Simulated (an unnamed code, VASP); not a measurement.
# CaSe in VASP and in the unnamed code

```xyz
2
Lattice="0.0000 3.3182 2.3459 3.3182 0.0000 2.3459 3.3182 3.3182 0.0000" Properties=species:S:1:pos:R:3 pbc="T T T"
Ca    0.0000    0.0000    0.0000
Se    3.3182    3.3182    2.3459
```

Alike in both runs: task single point; functional LDA; k mesh 10 × 10 × 10; occupations gaussian, width 0.05 eV; no spin polarisation.

|  | VASP | unnamed code |
| --- | --- | --- |
| version | VASP 6.6.1 | unnamed code |
| potentials or method | VASP PAW LDA potentials, release 64 (Ca_sv, Se) | scalar-relativistic, plane waves, PAW |
| plane-wave cutoff (eV) | 520 | 420 |
| valence electrons in the cell | 16 | 26 |

The unnamed code gave:

```
gap on the k mesh at the Fermi level (eV)                     : 0.58
least direct gap on the mesh (eV)                             : 0.58
pressure (GPa)                                                : 16.7
traceless stress, the component that is largest in VASP (GPa) : 48.09
```

Question: Estimate VASP's values.

Answer: gap on the k mesh at the Fermi level (eV): 0.55; least direct gap on the mesh (eV): 0.55; pressure (GPa): 17.1; traceless stress, the component that is largest in VASP (GPa): 48.89.

LDA's correlation is that of Perdew and Zunger in VASP and of Perdew and Wang (1992) in the unnamed code. VASP's potentials hold 16 valence electrons a cell and the unnamed code's 26, so a difference there can come from the potentials and not from the codes.

Time and hardware:

- unnamed code: 4 s of wall time on 1 thread (processor not recorded), started by `dft run input.yaml --threads 1 --pin off --max-ram 1228MiB --backend cpu --events-out ev --progress --plain --runs-dir out`.

Each time is that of a single run on a host shared with other jobs, which can slow it. A time includes anything else that the run computed. The unnamed code was a development build.
